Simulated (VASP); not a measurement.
# AlN in VASP: single point with PBE+D3(BJ)

Aim: the single point of AlN with PBE+D3(BJ).

All numbers are computed with VASP 6.6.1; they aren't measurements. Logs are shortened: lines on timing, memory, paths and dates and some standing lists are left out, and cuts for length are marked.

**1. The cell of the first run**

The cell holds a slab with vacuum, 4 atoms: a = 3.121 Å, b = 3.121 Å, c = 17.500 Å, α = 90.00°, β = 90.00°, γ = 120.00°.

**2. Single point, PBE+D3(BJ)**

Input file INCAR:

```
SYSTEM = AlN
PREC = Accurate
ENCUT = 520
EDIFF = 1E-6
ISMEAR = 0
SIGMA = 0.05
LREAL = .False.
LASPH = .True.
NELM = 120
ALGO = Normal
ISIF = 2
LWAVE = .False.
LCHARG = .False.
LDIPOL = .True.
IDIPOL = 3
DIPOL = 0.5 0.5 0.374
GGA = PE
IVDW = 12
NBANDS = 16
GGA_COMPAT = .False.
NELMDL = -8
```

Input file KPOINTS:

```
Automatic mesh
0
Gamma
  9 9 1
  0 0 0
```

Input file POSCAR:

```
AlN
1.0
    3.1210849907      0.0000000000      0.0000000000
   -1.5605424954      2.7029388893      0.0000000000
    0.0000000000      0.0000000000     17.5000000000
Al N
2 2
Direct
    0.3333333333      0.6666666667      0.2571428571
    0.3333333333      0.6666666667      0.4914285714
    0.6666666667      0.3333333333      0.2571428571
    0.0000000000      1.0000000000      0.4914285714
```

Potentials or basis: VASP PAW PBE potentials, release 64 (Al, N).

Started as:

```console
$ cat potpaw_PBE.64/Al/POTCAR potpaw_PBE.64/N/POTCAR > POTCAR
$ mpirun -np 1 vasp_std > vasp.out
```

OUTCAR:

```text
SYSTEM = AlN
   PREC = Accurate
   ENCUT = 520
   EDIFF = 1E-6
   ISMEAR = 0
   LREAL = .False.
   LASPH = .True.
   NELM = 120
   ISIF = 2
   GGA = PE
   IVDW = 12
   NELMDL = -8
 IVDW          = 12

 ion  position               nearest neighbor table
   1  0.333  0.667  0.257-   3 1.80   3 1.80   3 1.80
   2  0.333  0.667  0.491-   4 1.80   4 1.80   4 1.80
   3  0.667  0.333  0.257-   1 1.80   1 1.80   1 1.80
   4  0.000  0.000  0.491-   2 1.80   2 1.80   2 1.80

  LATTYP: Found a hexagonal cell.
 ALAT       =     3.1210849907
 C/A-ratio  =     5.6070244970

  Lattice vectors:

 A1 = (   3.1210849907,   0.0000000000,   0.0000000000)
 A2 = (  -1.5605424954,   2.7029388893,   0.0000000000)
 A3 = (   0.0000000000,   0.0000000000,  17.5000000000)

Analysis of symmetry for initial positions (statically):
=====================================================================
 Subroutine PRICEL returns:
 Original cell was already a primitive cell.

 Routine SETGRP: Setting up the symmetry group for a
 hexagonal supercell.

 Subroutine GETGRP returns: Found 12 space group operations
 (whereof  6 operations were pure point group operations)
 out of a pool of 24 trial point group operations.

The static configuration has the point symmetry C_3v.
 The point group associated with its full space group is D_3d.

Analysis of symmetry for dynamics (positions and initial velocities):
=====================================================================
 Subroutine PRICEL returns:
 Original cell was already a primitive cell.

 Routine SETGRP: Setting up the symmetry group for a
 hexagonal supercell.

 Subroutine GETGRP returns: Found 12 space group operations
 (whereof  6 operations were pure point group operations)
 out of a pool of 24 trial point group operations.

The dynamic configuration has the point symmetry C_3v.
 The point group associated with its full space group is D_3d.

 Subroutine INISYM returns: Found 12 space group operations
 (whereof  6 operations are pure point group operations),
 and found     1 'primitive' translations

----------------------------------------------------------------------------------------

                                     Primitive cell

  volume of cell :     147.6318

  direct lattice vectors                    reciprocal lattice vectors
     3.121084991  0.000000000  0.000000000     0.320401400  0.184983834  0.000000000
    -1.560542495  2.702938889  0.000000000     0.000000000  0.369967669  0.000000000
     0.000000000  0.000000000 17.500000000     0.000000000  0.000000000  0.057142857

  length of vectors
     3.121084991  3.121084991 17.500000000     0.369967669  0.369967669  0.057142857

  position of ions in fractional coordinates (direct lattice)
     0.333333333  0.666666667  0.257142857
     0.333333333  0.666666667  0.491428571
     0.666666667  0.333333333  0.257142857
     0.000000000  0.000000000  0.491428571

  ion indices of the primitive-cell ions
   primitive index   ion index
                 1           1
                 2           2
                 3           3
                 4           4

----------------------------------------------------------------------------------------

 KPOINTS: Automatic mesh

Automatic generation of k-mesh.
 Grid dimensions read from file:
 generate k-points for:    9    9    1

 Generating k-lattice:

  Cartesian coordinates                     Fractional coordinates (reciprocal lattice)
     0.035600156  0.020553759  0.000000000     0.111111111  0.000000000  0.000000000
     0.000000000  0.041107519  0.000000000     0.000000000  0.111111111  0.000000000
     0.000000000  0.000000000  0.057142857     0.000000000  0.000000000  1.000000000

  Length of vectors
     0.041107519  0.041107519  0.057142857

  Shift w.r.t. Gamma in fractional coordinates (k-lattice)
     0.000000000  0.000000000  0.000000000

 Subroutine IBZKPT returns following result:
 ===========================================

 Found     12 irreducible k-points:

 Following reciprocal coordinates:
            Coordinates               Weight
  0.000000  0.000000  0.000000      1.000000
  0.111111 -0.000000  0.000000      6.000000
  0.222222  0.000000  0.000000      6.000000
  0.333333  0.000000  0.000000      6.000000
  0.444444  0.000000  0.000000      6.000000
  0.111111  0.111111  0.000000      6.000000
  0.222222  0.111111  0.000000     12.000000
  0.333333  0.111111  0.000000     12.000000
  0.444444  0.111111  0.000000      6.000000
  0.222222  0.222222  0.000000      6.000000
  0.333333  0.222222  0.000000     12.000000
  0.333333  0.333333  0.000000      2.000000
   k-points           NKPTS =     12   k-points in BZ     NKDIM =     12   number of bands    NBANDS=     16
   number of dos      NEDOS =    301   number of ions     NIONS =      4
   total plane-waves  NPLWV =  80640
   dimension x,y,z NGX =    24 NGY =   24 NGZ =  140
   dimension x,y,z NGXF=    48 NGYF=   48 NGZF=  280
   ions per type =               2   2
   NGX,Y,Z   is equivalent  to a cutoff of  12.78, 12.78, 13.30 a.u.
   NGXF,Y,Z  is equivalent  to a cutoff of  25.57, 25.57, 26.60 a.u.
 SYSTEM =  AlN
   PREC   = accura    normal or accurate (medium, high low for compatibility)
   ISTART =      0    job   : 0-new  1-cont  2-samecut
   ICHARG =      2    charge: 1-file 2-atom 10-const
   ISPIN  =      1    spin polarized calculation?
   LNONCOLLINEAR =      F non collinear calculations
   LSORBIT =      F    spin-orbit coupling
   LASPH  =      T    aspherical Exc in radial PAW
   ENCUT  =  520.0 eV  38.22 Ry    6.18 a.u.   5.80  5.80 32.54*2*pi/ulx,y,z
   NELM   =    120;   NELMIN=  2; NELMDL= -8     # of ELM steps
   EDIFF  = 0.1E-05   stopping-criterion for ELM
   LREAL  =      F    real-space projection
   EDIFFG = 0.1E-04   stopping-criterion for IOM
   NSW    =      0    number of steps for IOM
   IBRION =     -1    ionic relax: 0-MD 1-quasi-New 2-CG
   NFREE  =      0    steps in history (QN), initial steepest desc. (CG)
   ISIF   =      2    stress and relaxation
   ISYM   =      2    0-nonsym 1-usesym 2-fastsym
   POTIM  = 0.5000    time-step for ionic-motion
   TEBEG  =    0.0;   TEEND  =   0.0 temperature during run
   PSTRESS=    0.0 pullay stress
   NELECT =      16.0000    total number of electrons
   NUPDOWN=      -1.0000    fix difference up-down
   EMIN   =  10.00;   EMAX   =-10.00  energy-range for DOS
   EFERMI =   0.00;   METHOD = LEGACY
   ISMEAR =     0;   SIGMA  =   0.05  broadening in eV -4-tet -1-fermi 0-gaus
   EFERMI_NEDOS =   21; number of points for ismear=-14 and -15
   IALGO  =     38    algorithm
   IMIX   =      4    mixing-type and parameters
     AMIX     =   0.40;   BMIX     =  1.00
     AMIX_MAG =   1.60;   BMIX_MAG =  1.00
  volume/ion in A,a.u.               =      36.91       249.07
  Fermi-wavevector in a.u.,A,eV,Ry     =   0.780527  1.474983  8.288984  0.609223
  Thomas-Fermi vector in A             =   1.883857
   LORBIT       =      0    0 simple, 1 ext, 2 COOP (PROOUT), +10 PAW based schemes
   GGA     = PE    functional components
   LHFCALC =     F    Hartree Fock is set to
   AEXX    =    0.0000 exact exchange contribution
   IVDW    =    12    specifies the selected vdW correction
   LEPSILON=     F    determine dielectric tensor
   LRPA    =     F    only Hartree local field effects (RPA)
 non-spin polarized calculation
 Gauss-broadening in eV      SIGMA  =   0.05
  energy-cutoff  :      520.00
  volume of cell :      147.63
 maximum number of plane-waves:      4006
 NGX is ok and might be reduce to    24
   NGX = 11   NGY = 11   NGZ = 65

 dipolmoment           0.000000      0.000000      0.000135 electrons x Angstroem

 number of electron      15.9999998 magnetization

 dipolmoment           0.000000      0.000000     -0.000002 electrons x Angstroem

 Free energy of the ion-electron system (eV)
  ---------------------------------------------------
  ext. energy  EPLUGINS =         0.00000000
  ---------------------------------------------------
  free energy    TOTEN  =       -27.74134948 eV

  energy without entropy =      -27.74134948  energy(sigma->0) =      -27.74134948

 E-fermi :  -1.8229     XC(G=0):  -4.3100

 val. band max:       -2.1069045892   @ k =   0.3333   0.3333   0.0000
 cond. band min:       0.4138113775   @ k =   0.0000   0.0000   0.0000
 fundamental gap:      2.5207159666
 Fermi energy:        -1.8228862669

 k-point     1 :       0.0000    0.0000    0.0000
  band No.  band energies     occupation
      1     -15.8229      2.00000
      2     -15.7781      2.00000
      3      -4.7236      2.00000
      4      -4.0373      2.00000
      5      -2.8139      2.00000
      6      -2.8139      2.00000
[... 8 lines left out ...]
     15       6.0612      0.00000
     16       8.1507      0.00000

 k-point     2 :       0.1111   -0.0000    0.0000
  band No.  band energies     occupation
      1     -15.6899      2.00000
      2     -15.6470      2.00000
      3      -4.5483      2.00000
      4      -3.8907      2.00000
      5      -3.4661      2.00000
      6      -3.4257      2.00000
[... 8 lines left out ...]
     15       6.2027      0.00000
     16       8.2778      0.00000

 k-point     3 :       0.2222    0.0000    0.0000
  band No.  band energies     occupation
      1     -15.3246      2.00000
      2     -15.2874      2.00000
      3      -4.7976      2.00000
      4      -4.7400      2.00000
      5      -4.0161      2.00000
      6      -3.4299      2.00000
[... 8 lines left out ...]
     15       6.6036      0.00000
     16       7.5165      0.00000

 k-point     4 :       0.3333    0.0000    0.0000
  band No.  band energies     occupation
      1     -14.8419      2.00000
      2     -14.8150      2.00000
      3      -6.0616      2.00000
      4      -6.0066      2.00000
      5      -3.3905      2.00000
      6      -3.3728      2.00000
[... 8 lines left out ...]
     15       6.5110      0.00000
     16       7.1804      0.00000

 k-point     5 :       0.4444    0.0000    0.0000
  band No.  band energies     occupation
      1     -14.4686      2.00000
      2     -14.4556      2.00000
      3      -6.8621      2.00000
      4      -6.8047      2.00000
      5      -3.5388      2.00000
      6      -3.5189      2.00000
[... 8 lines left out ...]
     15       7.1282      0.00000
     16       7.7050      0.00000

 k-point     6 :       0.1111    0.1111    0.0000
  band No.  band energies     occupation
      1     -15.4403      2.00000
      2     -15.4012      2.00000
      3      -4.4071      2.00000
      4      -4.3239      2.00000
      5      -4.1490      2.00000
      6      -3.5653      2.00000
[... 8 lines left out ...]
     15       6.5558      0.00000
     16       7.8011      0.00000

 k-point     7 :       0.2222    0.1111    0.0000
  band No.  band energies     occupation
      1     -15.0117      2.00000
      2     -14.9806      2.00000
      3      -5.5081      2.00000
      4      -5.4539      2.00000
      5      -3.5649      2.00000
      6      -3.5569      2.00000
[... 8 lines left out ...]
     15       6.8755      0.00000
     16       7.1159      0.00000

 k-point     8 :       0.3333    0.1111    0.0000
  band No.  band energies     occupation
      1     -14.5699      2.00000
      2     -14.5510      2.00000
      3      -6.4601      2.00000
      4      -6.4044      2.00000
      5      -3.8905      2.00000
      6      -3.8674      2.00000
[... 8 lines left out ...]
     15       6.7505      0.00000
     16       7.4826      0.00000

 k-point     9 :       0.4444    0.1111    0.0000
  band No.  band energies     occupation
      1     -14.3701      2.00000
      2     -14.3617      2.00000
      3      -6.8415      2.00000
      4      -6.7838      2.00000
      5      -4.0128      2.00000
      6      -3.9872      2.00000
[... 8 lines left out ...]
     15       7.6215      0.00000
     16       7.6608      0.00000

 k-point    10 :       0.2222    0.2222    0.0000
  band No.  band energies     occupation
      1     -14.6129      2.00000
      2     -14.5917      2.00000
      3      -6.0961      2.00000
      4      -6.0422      2.00000
      5      -4.3186      2.00000
      6      -4.2964      2.00000
[... 8 lines left out ...]
     15       6.8758      0.00000
     16       7.1302      0.00000

 k-point    11 :       0.3333    0.2222    0.0000
  band No.  band energies     occupation
      1     -14.3184      2.00000
      2     -14.3093      2.00000
      3      -6.4198      2.00000
      4      -6.3628      2.00000
      5      -4.8860      2.00000
      6      -4.8552      2.00000
[... 8 lines left out ...]
     15       7.1824      0.00000
     16       7.2512      0.00000

 k-point    12 :       0.3333    0.3333    0.0000
  band No.  band energies     occupation
      1     -14.2138      2.00000
      2     -14.2138      2.00000
      3      -5.9862      2.00000
      4      -5.8945      2.00000
      5      -5.7133      2.00000
      6      -5.7133      2.00000
[... 8 lines left out ...]
     15       7.0402      0.00000
     16       7.2127      0.00000

------------------------ aborting loop because EDIFF is reached ----------------------------------------

 vacuum level on the upper side and lower side of the slab       (xc-potential included)        -0.148        -0.151

 Edisp (eV)   -0.48516

 E8    (eV) :    -0.1935

  FORCE on cell =-STRESS in cart. coord.  units (eV):
  Direction    XX          YY          ZZ          XY          YZ          ZX
  --------------------------------------------------------------------------------------
  -------------------------------------------------------------------------------------
  Total      -0.13636    -0.13636    -0.32319     0.00000     0.00000    -0.00000
  in kB      -1.47984    -1.47984    -3.50738     0.00000     0.00000    -0.00000
  external pressure =       -2.16 kB  Pullay stress =        0.00 kB

 VOLUME and BASIS-vectors are now :
 -----------------------------------------------------------------------------
  energy-cutoff  :      520.00
  volume of cell :      147.63
      direct lattice vectors                 reciprocal lattice vectors
     3.121084991  0.000000000  0.000000000     0.320401400  0.184983834  0.000000000
    -1.560542495  2.702938889  0.000000000     0.000000000  0.369967669  0.000000000
     0.000000000  0.000000000 17.500000000     0.000000000  0.000000000  0.057142857

 POSITION                                       TOTAL-FORCE (eV/Angst)
 -----------------------------------------------------------------------------------
     -0.00000      1.80196      4.50000         0.000000     -0.000000      0.079507
     -0.00000      1.80196      8.60000        -0.000000      0.000000     -0.079507
      1.56054      0.90098      4.50000         0.000000      0.000000     -0.008487
      0.00000      0.00000      8.60000         0.000000      0.000000      0.008487
 -----------------------------------------------------------------------------------
    total drift:                               -0.000000      0.000000     -0.000051

  FREE ENERGIE OF THE ION-ELECTRON SYSTEM (eV)
  ---------------------------------------------------
  free  energy   TOTEN  =       -28.2265119812 eV

  energy  without entropy=      -28.2265119812  energy(sigma->0) =      -28.22651198

 vacuum level on the upper side and lower side of the slab         3.096         3.094
```

Run time: 46 s. Hardware: 1 thread of Intel Xeon (Emerald Rapids), shared host; peak memory 0.27 GiB.

Results:

```
Free energy                : -28.2265 eV
Largest force              : 0.080 eV/Å
Band gap on the k mesh     : 2.52 eV (least direct gap 3.22 eV)
Dispersion energy per atom : -0.121 eV
```

Forces on the atoms (eV/Å):
```
Al   0.000  0.000  0.080
Al   0.000  0.000 -0.080
N    0.000  0.000 -0.008
N    0.000  0.000  0.008
```

Levels at points of the mesh, in eV from the valence-band top:
```csv
k point,band 4,band 5,band 6,band 7,band 8,band 9,band 10,band 11,band 12,band 13
"(0.00, 0.00, 0.00)",-1.93,-0.71,-0.71,-0.70,-0.70,2.52,3.76,4.99,5.93,6.29
```
